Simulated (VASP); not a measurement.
# Ga24BN24Cl3 in VASP: settings compared, part 2 of 2

VASP 6.6.1.

## (3) Single point, PBE+D3(BJ)

File INCAR:

```
PREC     = Accurate       # precision mode
ENCUT    = 520            # plane-wave cutoff, eV
EDIFF    = 1E-6           # SCF threshold, eV
ISMEAR   = 0              # smearing method
SIGMA    = 0.03           # smearing width, eV
LREAL    = Auto         
LASPH    = T              # aspherical terms in the spheres
NELM     = 120            # most SCF steps
ALGO     = Normal         # electronic algorithm
ISIF     = 2              # what is computed and relaxed
LWAVE    = F              # write WAVECAR
LCHARG   = F              # write CHGCAR
GGA      = PE             # functional
IVDW     = 12             # dispersion correction
NBANDS   = 260            # bands
GGA_COMPAT= F            
NELMDL   = -8
```

File KPOINTS:

```
regular mesh
0
Gamma
  1 1 1
```

File POSCAR:

```
Ga24BN24Cl3
1.0
    9.5670000000      0.0000000000      0.0000000000
    0.0000000000     10.3700000000      0.0000000000
    0.0000000000      0.0000000000     19.1823400000
Ga N B Cl
24 24 1 3
Direct
    0.1666670000      0.0000000000      0.1303280000
    0.0000000000      0.2500000000      0.1783190000
    0.0033616900      0.0042080700      0.2804478800
    0.1678504200      0.2673051500      0.3112823100
    0.1666670000      0.5000000000      0.1303280000
    0.0000000000      0.7500000000      0.1783190000
    0.0002480300      0.5028649000      0.2819929400
    0.1679614300      0.7665180100      0.3123130600
    0.5000000000      0.0000000000      0.1303280000
    0.3333330000      0.2500000000      0.1783190000
    0.3312840400      0.0051237400      0.2782200100
    0.4973648000      0.2653040200      0.3172408900
    0.5000000000      0.5000000000      0.1303280000
    0.3333330000      0.7500000000      0.1783190000
    0.3336300800      0.5036286200      0.2808865900
    0.4958740400      0.7553794100      0.3229110900
    0.8333330000      0.0000000000      0.1303280000
    0.6666670000      0.2500000000      0.1783190000
    0.6729840200      0.0056661700      0.2774143000
    0.8326713600      0.2675324000      0.3120374300
    0.8333330000      0.5000000000      0.1303280000
    0.6666670000      0.7500000000      0.1783190000
    0.6654668600      0.5029766400      0.2821786900
    0.8328311300      0.7656814800      0.3113673500
    0.1666670000      0.1885000000      0.1303280000
    0.0000000000      0.4385000000      0.1783190000
    0.0000527200      0.1897198100      0.2810082000
    0.1674842400      0.4420775500      0.3220447300
    0.1666670000      0.6885000000      0.1303280000
    0.0000000000      0.9385000000      0.1783190000
    0.0006137000      0.6886280300      0.2813345200
    0.1692758900      0.9420558100      0.3211004700
    0.5000000000      0.1885000000      0.1303280000
    0.3333330000      0.4385000000      0.1783190000
    0.3339979300      0.1898129100      0.2779026800
    0.4989236900      0.4421080100      0.3228921800
    0.5000000000      0.6885000000      0.1303280000
    0.3333330000      0.9385000000      0.1783190000
    0.3340329800      0.6906670200      0.2784623000
    0.5042913900      0.9444947400      0.3259205800
    0.8333330000      0.1885000000      0.1303280000
    0.6666670000      0.4385000000      0.1783190000
    0.6646231600      0.1900001900      0.2815617200
    0.8330034400      0.4424370600      0.3222687500
    0.8333330000      0.6885000000      0.1303280000
    0.6666670000      0.9385000000      0.1783190000
    0.6628512200      0.6903918400      0.2828727400
    0.8362430600      0.9407877000      0.3171175200
    0.5081811400      0.9678857200      0.4021637700
    0.4093888200      0.7904343100      0.4383155200
    0.6702530700      0.9593104700      0.4511445400
    0.4094238800      1.1124585900      0.4340096100
```

Potentials or basis: VASP PAW PBE potentials, release 64 (Ga_d, N, B, Cl).

The run is started by

```
> cat potpaw_PBE.64/Ga_d/POTCAR potpaw_PBE.64/N/POTCAR potpaw_PBE.64/B/POTCAR potpaw_PBE.64/Cl/POTCAR > POTCAR
> mpirun -np 1 vasp_gam > vasp.out
```

OUTCAR:

```text
PREC = Accurate
   ENCUT = 520
   EDIFF = 1E-6
   ISMEAR = 0
   LREAL = Auto
   LASPH = T
   NELM = 120
   ISIF = 2
   GGA = PE
   IVDW = 12
   NELMDL = -8
 IVDW          = 12

 ion  position               nearest neighbor table
   1  0.167  0.000  0.130-  38 1.95  30 1.95  25 1.95
   2  0.000  0.250  0.178-  25 1.95  41 1.95  26 1.95  27 2.07
   3  0.003  0.004  0.280-  48 1.87  32 1.88  27 1.92  30 2.07
[... 572 lines left out ...]
  -------------------------------------------------------------------------------------
  Total      16.40054    -4.10389   -12.81561     0.13244    -6.40903     0.01775
  in kB      13.80742    -3.45502   -10.78931     0.11150    -5.39569     0.01495
  external pressure =       -0.15 kB  Pullay stress =        0.00 kB

 VOLUME and BASIS-vectors are now :
 -----------------------------------------------------------------------------
  energy-cutoff  :      520.00
  volume of cell :     1903.08
      direct lattice vectors                 reciprocal lattice vectors
     9.567000000  0.000000000  0.000000000     0.104525975  0.000000000  0.000000000
     0.000000000 10.370000000  0.000000000     0.000000000  0.096432015  0.000000000
     0.000000000  0.000000000 19.182340000     0.000000000  0.000000000  0.052131283

 POSITION                                       TOTAL-FORCE (eV/Angst)
 -----------------------------------------------------------------------------------
      1.59450      0.00000      2.50000        -0.168910      1.732631      1.648697
      0.00000      2.59250      3.42058         0.041235     -0.823752     -1.559553
      0.03216      0.04364      5.37965        -0.004353     -0.004795      0.028333
      1.60582      2.77195      5.97112        -0.001345      0.022860      0.004976
      1.59450      5.18500      2.50000         0.019445      1.650276      1.768710
      0.00000      7.77750      3.42058         0.073587     -0.923466     -1.500832
[... 44 lines left out ...]
      6.41231      9.94805      8.65401        -0.056062      0.012554     -0.028404
      3.91696      1.16620      8.32532         0.016665     -0.040938     -0.010506
 -----------------------------------------------------------------------------------
    total drift:                                0.005104      0.005536      0.001973

  FREE ENERGIE OF THE ION-ELECTRON SYSTEM (eV)
  ---------------------------------------------------
  free  energy   TOTEN  =      -295.2186247894 eV

  energy  without entropy=     -295.2186247894  energy(sigma->0) =     -295.21862479
```

OSZICAR:

```text
N       E                     dE             d eps       ncg     rms          rms(c)
DAV:   1     0.808398994230E+04    0.80840E+04   -0.20844E+05   536   0.238E+03
DAV:   2     0.215003494006E+04   -0.59340E+04   -0.57715E+04   520   0.681E+02
DAV:   3     0.695080721868E+02   -0.20805E+04   -0.19890E+04   696   0.287E+02
[... 28 lines left out ...]
DAV:  32    -0.286751393880E+03   -0.19507E-04   -0.13183E-06   400   0.344E-03    0.938E-04
DAV:  33    -0.286751398051E+03   -0.41711E-05   -0.24697E-07   368   0.266E-03    0.784E-04
DAV:  34    -0.286751401183E+03   -0.31325E-05   -0.24325E-07   352   0.187E-03    0.337E-04
DAV:  35    -0.286751402730E+03   -0.15467E-05   -0.19586E-07   360   0.179E-03    0.456E-04
DAV:  36    -0.286751403069E+03   -0.33924E-06   -0.13146E-07   320   0.117E-03
   1 F= -.29521862E+03 E0= -.29521862E+03  d E =-.537684E-15
```

stdout:

```text
POSCAR found type information on POSCAR GaN B Cl
 POSCAR found :  4 types and      52 ions
 scaLAPACK will be used
 LDA part: xc-table for (Slater+PW92), standard interpolation
 POSCAR, INCAR and KPOINTS ok, starting setup
 FFT: planning ... GRIDC
 FFT: planning ... GRID_SOFT
 FFT: planning ... GRID
 WAVECAR not read
 entering main loop
```

Wall time 31 min (1 thread of Intel Xeon 8259CL, shared host); peak memory 1.6 GiB.

What came out:

| Quantity | Value |
| --- | --- |
| Free energy | -295.2186 eV |
| Largest force | 2.432 eV/Å |
| Band gap on the k mesh | 0.81 eV |
| Dispersion energy per atom | -0.163 eV |

Forces in eV/Å, atoms in the order of the input:
```
Ga  -0.169  1.733  1.649
Ga   0.041 -0.824 -1.560
Ga  -0.004 -0.005  0.028
Ga  -0.001  0.023  0.005
Ga   0.019  1.650  1.769
Ga   0.074 -0.923 -1.501
Ga   0.002 -0.001  0.022
Ga  -0.003  0.020 -0.001
Ga  -0.036  1.797  1.559
Ga   0.075 -0.744 -1.607
Ga  -0.016  0.001  0.016
Ga   0.000  0.025  0.001
Ga  -0.013  1.650  1.762
Ga   0.098 -1.044 -1.495
Ga   0.002 -0.002  0.024
Ga  -0.013 -0.012  0.003
Ga   0.207  1.704  1.723
Ga  -0.152 -0.731 -1.441
Ga   0.019 -0.002  0.011
Ga   0.000  0.021  0.005
Ga  -0.006  1.575  1.829
Ga  -0.222 -1.062 -1.322
Ga  -0.003 -0.004  0.024
Ga  -0.001  0.025  0.003
N   -0.029 -0.599  0.527
N   -0.026 -0.258 -0.867
N   -0.002 -0.008  0.017
N   -0.002 -0.019 -0.015
N   -0.064 -0.464  0.551
N    0.065 -0.275 -1.020
N    0.001 -0.003  0.018
N    0.003 -0.019 -0.011
N    0.072 -0.650  0.513
N    0.006 -0.250 -0.934
N    0.000 -0.005  0.011
N    0.001 -0.013 -0.013
N    0.081 -0.435  0.542
N    0.273 -0.297 -0.599
N   -0.004 -0.001  0.014
N    0.000  0.010 -0.017
N   -0.052 -0.599  0.599
N    0.010 -0.231 -0.823
N    0.000 -0.007  0.018
N    0.001 -0.019 -0.014
N   -0.036 -0.409  0.663
N   -0.217 -0.298 -0.685
N    0.008 -0.001  0.016
N   -0.002 -0.024 -0.016
B    0.035  0.034  0.064
Cl   0.018 -0.002 -0.006
Cl  -0.056  0.013 -0.028
Cl   0.017 -0.041 -0.011
```

Levels at points of the mesh, in eV from the valence-band top:
```csv
k point,band 226,band 227,band 228,band 229,band 230,band 231
"(0.00, 0.00, 0.00)",-0.27,-0.24,0.00,0.81,1.60,1.85
```

Caveat: the k points lie up to 0.66 Å⁻¹ apart; there is no dipole correction, which matters where the two faces differ.
